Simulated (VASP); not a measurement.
# B3C2 (Pn-3m) in VASP: relaxation of cell and atoms with PBE

Aim: the relaxation of cell and atoms of B3C2 with PBE.

Everything below comes from runs of VASP 6.6.1. Logs are shortened: lines on timing, memory, paths and dates and some standing lists are left out, and cuts for length are marked.

**1. The cell of the first run**

Symmetry: Pn-3m, No. 224, cubic system. The conventional cell has a = 4.849 Å, b = 4.849 Å, c = 4.849 Å, α = 90.00°, β = 90.00°, γ = 90.00°. Within 2.8 Å of B (site symmetry -3m) lie 2 B at 2.10 Å and 6 C at 2.42 Å. Within 2.8 Å of B (site symmetry -43m) lie 4 B at 2.10 Å and 4 C at 2.10 Å. Within 2.8 Å of C (site symmetry -3m) lie 8 B at 2.10 to 2.42 Å.

The cell was generated, and may not be a known phase.

**2. Relaxation of cell and atoms, PBE**

INCAR reads:

```
ALGO = Normal ; EDIFF = 1E-7
EDIFFG = -0.08 ; ENCUT = 600
GGA = PE ; GGA_COMPAT = F
IBRION = 2 ; ISIF = 3
ISMEAR = 0 ; LASPH = T
LCHARG = F ; LREAL = F
LWAVE = F ; NELM = 120
NELMIN = 4 ; NSW = 36
PREC = Accurate ; SIGMA = 0.2
```

KPOINTS reads:

```
k-points
0
Gamma
  4 4 4
```

POSCAR reads:

```
B3C2
1.0
    4.8493567900      0.0000000000      0.0000000000
    0.0000000000      4.8493567900      0.0000000000
    0.0000000000      0.0000000000      4.8493567900
B C
6 4
Direct
    0.2500000000      0.2500000000      0.2500000000
    0.7500000000      0.7500000000      0.2500000000
    0.7500000000      0.2500000000      0.7500000000
    0.2500000000      0.7500000000      0.7500000000
    0.0000000000      0.0000000000      0.0000000000
    0.5000000000      0.5000000000      0.5000000000
    0.7500000000      0.7500000000      0.7500000000
    0.2500000000      0.2500000000      0.7500000000
    0.2500000000      0.7500000000      0.2500000000
    0.7500000000      0.2500000000      0.2500000000
```

Potentials or basis: VASP PAW PBE potentials, release 64 (B, C).

On the command line:

```sh
> cat potpaw_PBE.64/B/POTCAR potpaw_PBE.64/C/POTCAR > POTCAR
> mpirun -np 1 vasp_std > vasp.out
```

OUTCAR:

```text
EDIFF = 1E-7
   EDIFFG = -0.08
   ENCUT = 600
   GGA = PE
   IBRION = 2
   ISIF = 3
   ISMEAR = 0
   LASPH = T
   LREAL = F
   NELM = 120
   NELMIN = 4
   NSW = 36
   PREC = Accurate

 ion  position               nearest neighbor table
   1  0.250  0.250  0.250-   5 2.10   6 2.10
   2  0.750  0.750  0.250-   5 2.10   6 2.10
   3  0.750  0.250  0.750-   5 2.10   6 2.10
   4  0.250  0.750  0.750-   5 2.10   6 2.10
   5  0.000  0.000  0.000-   1 2.10   2 2.10   3 2.10   4 2.10   7 2.10   8 2.10   9 2.10  10 2.10

   6  0.500  0.500  0.500-   1 2.10   2 2.10   3 2.10   4 2.10   7 2.10   8 2.10   9 2.10  10 2.10

   7  0.750  0.750  0.750-   5 2.10   6 2.10
   8  0.250  0.250  0.750-   5 2.10   6 2.10
   9  0.250  0.750  0.250-   5 2.10   6 2.10
  10  0.750  0.250  0.250-   5 2.10   6 2.10

  LATTYP: Found a simple cubic cell.
 ALAT       =     4.8493567900

  Lattice vectors:

 A1 = (   4.8493567900,   0.0000000000,   0.0000000000)
 A2 = (   0.0000000000,   4.8493567900,   0.0000000000)
 A3 = (   0.0000000000,   0.0000000000,   4.8493567900)

Analysis of symmetry for initial positions (statically):
=====================================================================
 Subroutine PRICEL returns:
 Original cell was already a primitive cell.

 Routine SETGRP: Setting up the symmetry group for a
 simple cubic supercell.

 Subroutine GETGRP returns: Found 48 space group operations
 (whereof 24 operations were pure point group operations)
 out of a pool of 48 trial point group operations.

The static configuration has the point symmetry T_d .
 The point group associated with its full space group is O_h .

Analysis of symmetry for dynamics (positions and initial velocities):
=====================================================================
 Subroutine PRICEL returns:
 Original cell was already a primitive cell.

 Routine SETGRP: Setting up the symmetry group for a
 simple cubic supercell.

 Subroutine GETGRP returns: Found 48 space group operations
 (whereof 24 operations were pure point group operations)
 out of a pool of 48 trial point group operations.

The dynamic configuration has the point symmetry T_d .
 The point group associated with its full space group is O_h .

 Subroutine INISYM returns: Found 48 space group operations
 (whereof 24 operations are pure point group operations),
 and found     1 'primitive' translations

----------------------------------------------------------------------------------------

                                     Primitive cell

  volume of cell :     114.0387

  direct lattice vectors                    reciprocal lattice vectors
     4.849356790  0.000000000  0.000000000     0.206212915  0.000000000  0.000000000
     0.000000000  4.849356790  0.000000000     0.000000000  0.206212915  0.000000000
     0.000000000  0.000000000  4.849356790     0.000000000  0.000000000  0.206212915

  length of vectors
     4.849356790  4.849356790  4.849356790     0.206212915  0.206212915  0.206212915

  position of ions in fractional coordinates (direct lattice)
     0.250000000  0.250000000  0.250000000
     0.750000000  0.750000000  0.250000000
     0.750000000  0.250000000  0.750000000
     0.250000000  0.750000000  0.750000000
     0.000000000  0.000000000  0.000000000
     0.500000000  0.500000000  0.500000000
     0.750000000  0.750000000  0.750000000
     0.250000000  0.250000000  0.750000000
     0.250000000  0.750000000  0.250000000
     0.750000000  0.250000000  0.250000000

  ion indices of the primitive-cell ions
   primitive index   ion index
                 1           1
                 2           2
                 3           3
                 4           4
                 5           5
                 6           6
                 7           7
                 8           8
                 9           9
                10          10

----------------------------------------------------------------------------------------

 KPOINTS: k-points

Automatic generation of k-mesh.
 Grid dimensions read from file:
 generate k-points for:    4    4    4

 Generating k-lattice:

  Cartesian coordinates                     Fractional coordinates (reciprocal lattice)
     0.051553229  0.000000000  0.000000000     0.250000000  0.000000000  0.000000000
     0.000000000  0.051553229  0.000000000     0.000000000  0.250000000  0.000000000
     0.000000000  0.000000000  0.051553229     0.000000000  0.000000000  0.250000000

  Length of vectors
     0.051553229  0.051553229  0.051553229

  Shift w.r.t. Gamma in fractional coordinates (k-lattice)
     0.000000000  0.000000000  0.000000000

 Subroutine IBZKPT returns following result:
 ===========================================

 Found     10 irreducible k-points:

 Following reciprocal coordinates:
            Coordinates               Weight
  0.000000  0.000000  0.000000      1.000000
  0.250000  0.000000  0.000000      6.000000
  0.500000  0.000000  0.000000      3.000000
  0.250000  0.250000  0.000000     12.000000
  0.500000  0.250000  0.000000     12.000000
  0.500000  0.500000  0.000000      3.000000
  0.250000  0.250000  0.250000      8.000000
  0.500000  0.250000  0.250000     12.000000
  0.500000  0.500000  0.250000      6.000000
  0.500000  0.500000  0.500000      1.000000
   k-points           NKPTS =     10   k-points in BZ     NKDIM =     10   number of bands    NBANDS=     23
   number of dos      NEDOS =    301   number of ions     NIONS =     10
   total plane-waves  NPLWV =  64000
   dimension x,y,z NGX =    40 NGY =   40 NGZ =   40
   dimension x,y,z NGXF=    80 NGYF=   80 NGZF=   80
   ions per type =               6   4
   NGX,Y,Z   is equivalent  to a cutoff of  13.71, 13.71, 13.71 a.u.
   NGXF,Y,Z  is equivalent  to a cutoff of  27.43, 27.43, 27.43 a.u.
 SYSTEM =  unknown system
   PREC   = accura    normal or accurate (medium, high low for compatibility)
   ISTART =      0    job   : 0-new  1-cont  2-samecut
   ICHARG =      2    charge: 1-file 2-atom 10-const
   ISPIN  =      1    spin polarized calculation?
   LNONCOLLINEAR =      F non collinear calculations
   LSORBIT =      F    spin-orbit coupling
   LASPH  =      T    aspherical Exc in radial PAW
   ENCUT  =  600.0 eV  44.10 Ry    6.64 a.u.   9.69  9.69  9.69*2*pi/ulx,y,z
   NELM   =    120;   NELMIN=  4; NELMDL= -5     # of ELM steps
   EDIFF  = 0.1E-06   stopping-criterion for ELM
   LREAL  =      F    real-space projection
   EDIFFG = -.8E-01   stopping-criterion for IOM
   NSW    =     36    number of steps for IOM
   IBRION =      2    ionic relax: 0-MD 1-quasi-New 2-CG
   NFREE  =      1    steps in history (QN), initial steepest desc. (CG)
   ISIF   =      3    stress and relaxation
   ISYM   =      2    0-nonsym 1-usesym 2-fastsym
   POTIM  = 0.5000    time-step for ionic-motion
   TEBEG  =    0.0;   TEEND  =   0.0 temperature during run
   PSTRESS=    0.0 pullay stress
   NELECT =      34.0000    total number of electrons
   NUPDOWN=      -1.0000    fix difference up-down
   EMIN   =  10.00;   EMAX   =-10.00  energy-range for DOS
   EFERMI =   0.00;   METHOD = LEGACY
   ISMEAR =     0;   SIGMA  =   0.20  broadening in eV -4-tet -1-fermi 0-gaus
   EFERMI_NEDOS =   21; number of points for ismear=-14 and -15
   IALGO  =     38    algorithm
   IMIX   =      4    mixing-type and parameters
     AMIX     =   0.40;   BMIX     =  1.00
     AMIX_MAG =   1.60;   BMIX_MAG =  1.00
  volume/ion in A,a.u.               =      11.40        76.96
  Fermi-wavevector in a.u.,A,eV,Ry     =   1.093663  2.066724 16.273922  1.196100
  Thomas-Fermi vector in A             =   2.229953
   LORBIT       =      0    0 simple, 1 ext, 2 COOP (PROOUT), +10 PAW based schemes
   GGA     = PE    functional components
   LHFCALC =     F    Hartree Fock is set to
   AEXX    =    0.0000 exact exchange contribution
   IVDW    =     0    specifies the selected vdW correction
   LEPSILON=     F    determine dielectric tensor
   LRPA    =     F    only Hartree local field effects (RPA)
 conjugate gradient relaxation of ions
 non-spin polarized calculation
 Gauss-broadening in eV      SIGMA  =   0.20
  energy-cutoff  :      600.00
  volume of cell :      114.04
 maximum number of plane-waves:      3840
 NGX is ok and might be reduce to    40

--------------------------------------- Ionic step        1  -------------------------------------------

 number of electron      34.0000002 magnetization

 Free energy of the ion-electron system (eV)
  ---------------------------------------------------
  ext. energy  EPLUGINS =         0.00000000
  ---------------------------------------------------
  free energy    TOTEN  =       -48.10422347 eV

  energy without entropy =      -47.98779313  energy(sigma->0) =      -48.04600830

 E-fermi :   2.8682     XC(G=0): -10.2232

 val. band max:        2.7838539182   @ k =   0.2500   0.2500   0.2500
 cond. band min:       2.8901309711   @ k =   0.5000   0.2500   0.2500
 fundamental gap:      0.1062770529
 Fermi energy:         2.8681503119

 k-point     1 :       0.0000    0.0000    0.0000
  band No.  band energies     occupation
      1     -10.5342      2.00000
      2      -6.8066      2.00000
      3      -6.8066      2.00000
      4      -6.8066      2.00000
      5      -6.4282      2.00000
      6      -2.0567      2.00000
[... 15 lines left out ...]
     22       7.2066      0.00000
     23       7.2066      0.00000

 k-point     2 :       0.2500    0.0000    0.0000
  band No.  band energies     occupation
      1     -10.2423      2.00000
      2      -8.0954      2.00000
      3      -6.6739      2.00000
      4      -6.6739      2.00000
      5      -5.3552      2.00000
      6      -2.9644      2.00000
[... 333 lines left out ...]
 POSITION                                       TOTAL-FORCE (eV/Angst)
 -----------------------------------------------------------------------------------
      0.99966      0.99966      0.99966        -0.000000     -0.000000     -0.000000
      2.99899      2.99899      0.99966         0.000000     -0.000000      0.000000
      2.99899      0.99966      2.99899         0.000000      0.000000     -0.000000
      0.99966      2.99899      2.99899        -0.000000      0.000000      0.000000
      0.00000      0.00000      0.00000         0.000000     -0.000000      0.000000
      1.99932      1.99932      1.99932         0.000000     -0.000000      0.000000
      2.99899      2.99899      2.99899        -0.000000      0.000000      0.000000
      0.99966      0.99966      2.99899        -0.000000     -0.000000      0.000000
      0.99966      2.99899      0.99966        -0.000000      0.000000     -0.000000
      2.99899      0.99966      0.99966         0.000000      0.000000      0.000000
 -----------------------------------------------------------------------------------
    total drift:                                0.000000      0.000000      0.000000

  FREE ENERGIE OF THE ION-ELECTRON SYSTEM (eV)
  ---------------------------------------------------
  free  energy   TOTEN  =       -59.7228717118 eV

  energy  without entropy=      -59.6749912013  energy(sigma->0) =      -59.69893146

--------------------------------------- Ionic step        4  -------------------------------------------

 number of electron      34.0000000 magnetization

 Free energy of the ion-electron system (eV)
  ---------------------------------------------------
  ext. energy  EPLUGINS =         0.00000000
  ---------------------------------------------------
  free energy    TOTEN  =       -59.73417806 eV

  energy without entropy =      -59.68388218  energy(sigma->0) =      -59.70903012

 E-fermi :   8.9703     XC(G=0): -12.7378

 val. band max:        8.8561211219   @ k =   0.5000   0.5000   0.5000
 cond. band min:       8.9782924062   @ k =   0.2500   0.0000   0.0000
 fundamental gap:      0.1221712843
 Fermi energy:         8.9703450248

 k-point     1 :       0.0000    0.0000    0.0000
  band No.  band energies     occupation
      1     -10.3675      2.00000
      2      -5.0679      2.00000
      3      -3.6678      2.00000
      4      -3.6678      2.00000
      5      -3.6678      2.00000
      6      -0.2598      2.00000
[... 15 lines left out ...]
     22      15.9779      0.00000
     23      15.9779      0.00000

 k-point     2 :       0.2500    0.0000    0.0000
  band No.  band energies     occupation
      1      -9.9208      2.00000
      2      -6.5842      2.00000
      3      -3.4419      2.00000
      4      -3.4419      2.00000
      5      -3.3393      2.00000
      6      -0.6866      2.00000
[... 245 lines left out ...]
 POSITION                                       TOTAL-FORCE (eV/Angst)
 -----------------------------------------------------------------------------------
      0.99386      0.99386      0.99386        -0.000000     -0.000000     -0.000000
      2.98157      2.98157      0.99386         0.000000     -0.000000      0.000000
      2.98157      0.99386      2.98157         0.000000      0.000000     -0.000000
      0.99386      2.98157      2.98157        -0.000000     -0.000000      0.000000
      0.00000      0.00000      0.00000         0.000000      0.000000      0.000000
      1.98771      1.98771      1.98771         0.000000      0.000000     -0.000000
      2.98157      2.98157      2.98157        -0.000000      0.000000      0.000000
      0.99386      0.99386      2.98157         0.000000      0.000000     -0.000000
      0.99386      2.98157      0.99386         0.000000      0.000000      0.000000
      2.98157      0.99386      0.99386        -0.000000     -0.000000     -0.000000
 -----------------------------------------------------------------------------------
    total drift:                                0.000000      0.000000      0.000000

  FREE ENERGIE OF THE ION-ELECTRON SYSTEM (eV)
  ---------------------------------------------------
  free  energy   TOTEN  =       -59.7341780567 eV

  energy  without entropy=      -59.6838821800  energy(sigma->0) =      -59.70903012

 reached required accuracy - stopping structural energy minimisation
```

Wall time 2.5 min (1 thread of Intel Xeon 8481C, shared host); peak memory 0.24 GiB.

What came out:

```
Free energy                           : -59.7342 eV
Relaxed volume                        : 6.28 Å³/atom
Relaxed cell                          : a = 3.975 Å, b = 3.975 Å, c = 3.975 Å, α = 90.00°, β = 90.00°, γ = 90.00°
Space group after relaxing (to 0.1 Å) : Pn-3m (No. 224)
Energy gained by relaxing             : 1163.0 meV/atom
Ionic steps                           : 4
Pressure after relaxing               : 0.5 GPa
Band gap on the k mesh                : zero (bands 17 and 18 overlap by 2.76 eV)
```

The path:
```
step  energy change (eV)  largest force (eV/Å)  pressure (GPa)  volume (Å³)
   1              0.0000                0.0000          -42.67       114.04
   2            -10.9900                0.0000          -23.60        70.90
   3            -11.6186                0.0000           -3.72        63.94
   4            -11.6300                0.0000            0.50        62.83
```

Final structure:
```
B C
1.0
     3.97543    0.00000    0.00000
     0.00000    3.97543    0.00000
     0.00000    0.00000    3.97543
B C
6 4
Direct
  0.25000 0.25000 0.25000
  0.75000 0.75000 0.25000
  0.75000 0.25000 0.75000
  0.25000 0.75000 0.75000
  0.00000 0.00000 0.00000
  0.50000 0.50000 0.50000
  0.75000 0.75000 0.75000
  0.25000 0.25000 0.75000
  0.25000 0.75000 0.25000
  0.75000 0.25000 0.25000
```

Caveat: the volume moved by over 15 % at a fixed basis, so the end points are rough.

The gap in the log of VASP goes by the Fermi energy; the results here count the filled bands.